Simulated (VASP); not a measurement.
# Nb2SiO (R-3m) in VASP: single point with PBE

Aim: the single point of Nb2SiO with PBE.

Program: VASP 6.6.1. These are calculated values, not measurements. Logs are shortened: lines on timing, memory, paths and dates and some standing lists are left out, and cuts for length are marked.

### 1 The cell of the first run

The structure is trigonal, space group R-3m (No. 166). The conventional cell has a = 2.884 Å, b = 2.884 Å, c = 22.463 Å, α = 90.00°, β = 90.00°, γ = 120.00°. Within 3.0 Å of Nb (site symmetry 3m) lie 3 O at 2.28 Å and 3 Si at 2.75 Å and 6 Nb at 2.88 Å. Within 3.6 Å of Si (site symmetry -3m) lie 6 Nb at 2.75 Å and 6 Si at 2.88 Å. Within 3.0 Å of O (site symmetry -3m) lie 6 Nb at 2.28 Å and 6 O at 2.88 Å.

### 2 Single point, PBE

File INCAR:

```
ALGO = Normal ; EDIFF = 1E-6
ENCUT = 600 ; GGA = PE
GGA_COMPAT = False ; ISIF = 2
ISMEAR = 0 ; LASPH = True
LCHARG = False ; LREAL = False
LWAVE = False ; NBANDS = 26
NELM = 120 ; PREC = Accurate
SIGMA = 0.15
```

File KPOINTS:

```
k-points
0
Gamma
  5 5 5
```

File POSCAR:

```
Nb2SiO
1.0
    1.4419078343      0.8324858782      7.4875801931
   -1.4419078343      0.8324858782      7.4875801931
    0.0000000000     -1.6649717506      7.4875801938
Nb Si O
2 1 1
Direct
    0.2357710279      0.2357710279      0.2357710279
    0.7642289721      0.7642289721      0.7642289721
    0.0000000000      0.0000000000      0.0000000000
    0.5000000000      0.5000000000      0.5000000000
```

Potentials or basis: VASP PAW PBE potentials, release 64 (Nb_sv, Si, O).

The run is started by

```console
cat potpaw_PBE.64/Nb_sv/POTCAR potpaw_PBE.64/Si/POTCAR potpaw_PBE.64/O/POTCAR > POTCAR
mpirun -np 1 vasp_std > vasp.out
```

OUTCAR:

```text
EDIFF = 1E-6
   ENCUT = 600
   GGA = PE
   ISIF = 2
   ISMEAR = 0
   LASPH = True
   LREAL = False
   NELM = 120
   PREC = Accurate

 ion  position               nearest neighbor table
   1  0.236  0.236  0.236-   4 2.28   4 2.28   4 2.28   3 2.75   3 2.75   3 2.75
   2  0.764  0.764  0.764-   4 2.28   4 2.28   4 2.28   3 2.75   3 2.75   3 2.75
   3  0.000  0.000  0.000-   2 2.75   2 2.75   1 2.75   1 2.75   2 2.75   1 2.75
   4  0.500  0.500  0.500-   1 2.28   1 2.28   2 2.28   2 2.28   1 2.28   2 2.28

  LATTYP: Found a trigonal (rhomboedric) cell.
 ALAT       =     7.6704620518
 COS(alpha) =     0.9293256298

  Lattice vectors:

 A1 = (   1.4419078343,   0.8324858782,   7.4875801931)
 A2 = (  -1.4419078343,   0.8324858782,   7.4875801931)
 A3 = (   0.0000000000,  -1.6649717506,   7.4875801938)

Analysis of symmetry for initial positions (statically):
=====================================================================
 Subroutine PRICEL returns:
 Original cell was already a primitive cell.

 Routine SETGRP: Setting up the symmetry group for a
 trigonal (rhombohedral) supercell.

 Subroutine GETGRP returns: Found 12 space group operations
 (whereof 12 operations were pure point group operations)
 out of a pool of 12 trial point group operations.

The static configuration has the point symmetry D_3d.

Analysis of symmetry for dynamics (positions and initial velocities):
=====================================================================
 Subroutine PRICEL returns:
 Original cell was already a primitive cell.

 Routine SETGRP: Setting up the symmetry group for a
 trigonal (rhombohedral) supercell.

 Subroutine GETGRP returns: Found 12 space group operations
 (whereof 12 operations were pure point group operations)
 out of a pool of 12 trial point group operations.

The dynamic configuration has the point symmetry D_3d.

 Subroutine INISYM returns: Found 12 space group operations
 (whereof 12 operations are pure point group operations),
 and found     1 'primitive' translations

----------------------------------------------------------------------------------------

                                     Primitive cell

  volume of cell :      53.9271

  direct lattice vectors                    reciprocal lattice vectors
     1.441907834  0.832485878  7.487580193     0.346762801  0.200203597  0.044518165
    -1.441907834  0.832485878  7.487580193    -0.346762801  0.200203597  0.044518165
     0.000000000 -1.664971751  7.487580194     0.000000000 -0.400407193  0.044518165

  length of vectors
     7.670462052  7.670462052  7.670462052     0.402874407  0.402874407  0.402874407

  position of ions in fractional coordinates (direct lattice)
     0.235771028  0.235771028  0.235771028
     0.764228972  0.764228972  0.764228972
     0.000000000  0.000000000  0.000000000
     0.500000000  0.500000000  0.500000000

  ion indices of the primitive-cell ions
   primitive index   ion index
                 1           1
                 2           2
                 3           3
                 4           4

----------------------------------------------------------------------------------------

 KPOINTS: k-points

Automatic generation of k-mesh.
 Grid dimensions read from file:
 generate k-points for:    5    5    5

 Generating k-lattice:

  Cartesian coordinates                     Fractional coordinates (reciprocal lattice)
     0.069352560  0.040040719  0.008903633     0.200000000  0.000000000 -0.000000000
    -0.069352560  0.040040719  0.008903633     0.000000000  0.200000000 -0.000000000
     0.000000000 -0.080081439  0.008903633     0.000000000  0.000000000  0.200000000

  Length of vectors
     0.080574881  0.080574881  0.080574881

  Shift w.r.t. Gamma in fractional coordinates (k-lattice)
     0.000000000  0.000000000  0.000000000

 Subroutine IBZKPT returns following result:
 ===========================================

 Found     19 irreducible k-points:

 Following reciprocal coordinates:
            Coordinates               Weight
  0.000000  0.000000  0.000000      1.000000
  0.200000  0.000000  0.000000      6.000000
  0.400000  0.000000  0.000000      6.000000
  0.200000  0.200000  0.000000      6.000000
  0.400000  0.200000 -0.000000     12.000000
 -0.400000  0.200000  0.000000     12.000000
[... 11 lines left out ...]
  0.400000  0.400000  0.400000      2.000000
 -0.400000  0.400000  0.400000      6.000000
   k-points           NKPTS =     19   k-points in BZ     NKDIM =     19   number of bands    NBANDS=     26
   number of dos      NEDOS =    301   number of ions     NIONS =      4
   total plane-waves  NPLWV = 262144
   dimension x,y,z NGX =    64 NGY =   64 NGZ =   64
   dimension x,y,z NGXF=   128 NGYF=  128 NGZF=  128
   ions per type =               2   1   1
   NGX,Y,Z   is equivalent  to a cutoff of  13.87, 13.87, 13.87 a.u.
   NGXF,Y,Z  is equivalent  to a cutoff of  27.74, 27.74, 27.74 a.u.
 SYSTEM =  unknown system
   PREC   = accura    normal or accurate (medium, high low for compatibility)
   ISTART =      0    job   : 0-new  1-cont  2-samecut
   ICHARG =      2    charge: 1-file 2-atom 10-const
   ISPIN  =      1    spin polarized calculation?
   LNONCOLLINEAR =      F non collinear calculations
   LSORBIT =      F    spin-orbit coupling
   LASPH  =      T    aspherical Exc in radial PAW
   ENCUT  =  600.0 eV  44.10 Ry    6.64 a.u.  15.32 15.32 15.32*2*pi/ulx,y,z
   NELM   =    120;   NELMIN=  2; NELMDL= -5     # of ELM steps
   EDIFF  = 0.1E-05   stopping-criterion for ELM
   LREAL  =      F    real-space projection
[... 7 lines left out ...]
   TEBEG  =    0.0;   TEEND  =   0.0 temperature during run
   PSTRESS=    0.0 pullay stress
   NELECT =      36.0000    total number of electrons
   NUPDOWN=      -1.0000    fix difference up-down
   EMIN   =  10.00;   EMAX   =-10.00  energy-range for DOS
   EFERMI =   0.00;   METHOD = LEGACY
   ISMEAR =     0;   SIGMA  =   0.15  broadening in eV -4-tet -1-fermi 0-gaus
   EFERMI_NEDOS =   21; number of points for ismear=-14 and -15
   IALGO  =     38    algorithm
   IMIX   =      4    mixing-type and parameters
     AMIX     =   0.40;   BMIX     =  1.00
     AMIX_MAG =   1.60;   BMIX_MAG =  1.00
  volume/ion in A,a.u.               =      13.48        90.98
  Fermi-wavevector in a.u.,A,eV,Ry     =   1.430781  2.703785 27.852969  2.047135
  Thomas-Fermi vector in A             =   2.550589
   LORBIT       =      0    0 simple, 1 ext, 2 COOP (PROOUT), +10 PAW based schemes
   GGA     = PE    functional components
   LHFCALC =     F    Hartree Fock is set to
   AEXX    =    0.0000 exact exchange contribution
   IVDW    =     0    specifies the selected vdW correction
   LEPSILON=     F    determine dielectric tensor
   LRPA    =     F    only Hartree local field effects (RPA)
 non-spin polarized calculation
 Gauss-broadening in eV      SIGMA  =   0.15
  energy-cutoff  :      600.00
  volume of cell :       53.93
 maximum number of plane-waves:      1810
 NGX is ok and might be reduce to    64
   NGX = 31   NGY = 31   NGZ = 31

 number of electron      36.0000001 magnetization

 Free energy of the ion-electron system (eV)
  ---------------------------------------------------
  ext. energy  EPLUGINS =         0.00000000
  ---------------------------------------------------
  free energy    TOTEN  =       -34.48208674 eV

  energy without entropy =      -34.45205962  energy(sigma->0) =      -34.46707318

 E-fermi :  11.8581     XC(G=0): -12.4312

 val. band max:       11.8078072472   @ k =   0.4000   0.2000  -0.0000
 cond. band min:      11.9334178668   @ k =  -0.4000   0.4000   0.0000
 fundamental gap:      0.1256106196
 Fermi energy:        11.8580792972

 k-point     1 :       0.0000    0.0000    0.0000
  band No.  band energies     occupation
      1     -43.5418      2.00000
      2     -43.5255      2.00000
      3     -19.9670      2.00000
      4     -19.6583      2.00000
      5     -18.9257      2.00000
      6     -18.9257      2.00000
[... 18 lines left out ...]
     25      14.9679      0.00000
     26      19.4562      0.00000

 k-point     2 :       0.2000    0.0000    0.0000
  band No.  band energies     occupation
      1     -43.4734      2.00000
      2     -43.4600      2.00000
      3     -19.8500      2.00000
      4     -19.5945      2.00000
      5     -19.3961      2.00000
      6     -19.3772      2.00000
[... 18 lines left out ...]
     25      15.7881      0.00000
     26      16.9533      0.00000

 k-point     3 :       0.4000    0.0000    0.0000
  band No.  band energies     occupation
      1     -43.3597      2.00000
      2     -43.3531      2.00000
      3     -20.1414      2.00000
      4     -20.0721      2.00000
      5     -19.5972      2.00000
      6     -19.5014      2.00000
[... 18 lines left out ...]
     25      16.1291      0.00000
     26      17.8449      0.00000

 k-point     4 :       0.2000    0.2000    0.0000
  band No.  band energies     occupation
      1     -43.4734      2.00000
      2     -43.4601      2.00000
      3     -19.8490      2.00000
      4     -19.5960      2.00000
      5     -19.3963      2.00000
      6     -19.3767      2.00000
[... 18 lines left out ...]
     25      15.8268      0.00000
     26      17.0156      0.00000

 k-point     5 :       0.4000    0.2000   -0.0000
  band No.  band energies     occupation
      1     -43.3819      2.00000
      2     -43.3735      2.00000
      3     -19.9008      2.00000
      4     -19.8335      2.00000
      5     -19.6306      2.00000
      6     -19.5171      2.00000
[... 18 lines left out ...]
     25      16.3973      0.00000
     26      16.5496      0.00000

 k-point     6 :      -0.4000    0.2000    0.0000
  band No.  band energies     occupation
      1     -43.3234      2.00000
      2     -43.3205      2.00000
      3     -20.1015      2.00000
      4     -20.0383      2.00000
      5     -19.5347      2.00000
      6     -19.5305      2.00000
[... 282 lines left out ...]
 k-point    16 :      -0.2000    0.4000    0.2000
  band No.  band energies     occupation
      1     -43.3234      2.00000
      2     -43.3205      2.00000
      3     -20.1022      2.00000
      4     -20.0379      2.00000
      5     -19.5348      2.00000
      6     -19.5305      2.00000
[... 18 lines left out ...]
     25      16.1168      0.00000
     26      18.3946      0.00000

 k-point    17 :      -0.4000   -0.4000    0.2000
  band No.  band energies     occupation
      1     -43.3596      2.00000
      2     -43.3531      2.00000
      3     -20.1425      2.00000
      4     -20.0717      2.00000
      5     -19.5945      2.00000
      6     -19.5032      2.00000
[... 18 lines left out ...]
     25      16.0868      0.00000
     26      18.5499      0.00000

 k-point    18 :       0.4000    0.4000    0.4000
  band No.  band energies     occupation
      1     -43.5416      2.00000
      2     -43.5257      2.00000
      3     -19.9562      2.00000
      4     -19.6701      2.00000
      5     -18.9255      2.00000
      6     -18.9255      2.00000
[... 18 lines left out ...]
     25      15.2445      0.00000
     26      17.3581      0.00000

 k-point    19 :      -0.4000    0.4000    0.4000
  band No.  band energies     occupation
      1     -43.4733      2.00000
      2     -43.4602      2.00000
      3     -19.8421      2.00000
      4     -19.6043      2.00000
      5     -19.3954      2.00000
      6     -19.3766      2.00000
[... 18 lines left out ...]
     25      16.1581      0.00000
     26      18.0536      0.00000

------------------------ aborting loop because EDIFF is reached ----------------------------------------

  FORCE on cell =-STRESS in cart. coord.  units (eV):
  Direction    XX          YY          ZZ          XY          YZ          ZX
  --------------------------------------------------------------------------------------
  -------------------------------------------------------------------------------------
  Total       -0.1189469     -0.1189469     -0.1047073     -0.0000000      0.0000000     -0.0000000
  in kB       -3.5339193     -3.5339193     -3.1108602     -0.0000000      0.0000000     -0.0000000
  external PRESSURE =      -3.3928996 kB  Pullay stress =       0.0000000 kB

 VOLUME and BASIS-vectors are now :
 -----------------------------------------------------------------------------
  energy-cutoff  :      600.00
  volume of cell :       53.93
      direct lattice vectors                 reciprocal lattice vectors
     1.441907834  0.832485878  7.487580193     0.346762801  0.200203597  0.044518165
    -1.441907834  0.832485878  7.487580193    -0.346762801  0.200203597  0.044518165
     0.000000000 -1.664971751  7.487580194     0.000000000 -0.400407193  0.044518165

 POSITION                                       TOTAL-FORCE (eV/Angst)
 -----------------------------------------------------------------------------------
      0.00000      0.00000      5.29606         0.000000      0.000000      0.003160
      0.00000      0.00000     17.16668         0.000000     -0.000000     -0.003160
      0.00000      0.00000      0.00000         0.000000      0.000000     -0.000000
      0.00000      0.00000     11.23137        -0.000000      0.000000      0.000000
 -----------------------------------------------------------------------------------
    total drift:                                0.000000      0.000000     -0.000000

  FREE ENERGIE OF THE ION-ELECTRON SYSTEM (eV)
  ---------------------------------------------------
  free  energy   TOTEN  =       -34.4820867444 eV

  energy  without entropy=      -34.4520596194  energy(sigma->0) =      -34.46707318
```

It took 5.1 min on 1 thread of Intel Xeon 8481C, shared host; peak memory 0.56 GiB.

What came out:

```yaml
Free_energy: -34.4821 eV
Pressure: -0.3 GPa
Largest_force: 0.003 eV/Å
Band_gap_on_the_k_mesh: zero (bands 18 and 19 overlap by 0.73 eV)
```

Forces on the atoms (eV/Å):
```
Nb   0.000  0.000  0.003
Nb   0.000  0.000 -0.003
Si   0.000  0.000  0.000
O    0.000  0.000  0.000
```

Levels at points of the mesh, in eV from the Fermi level:
```tsv
k point	band 16	band 17	band 18	band 19	band 20	band 21
(0.00, 0.00, 0.00)	-1.60	-0.36	-0.36	0.49	0.49	1.97
```

Caveat: the k points lie up to 0.51 Å⁻¹ apart, too coarse for converged energies and pressures of a metal.

The gap in the log of VASP goes by the Fermi energy; the results here count the filled bands.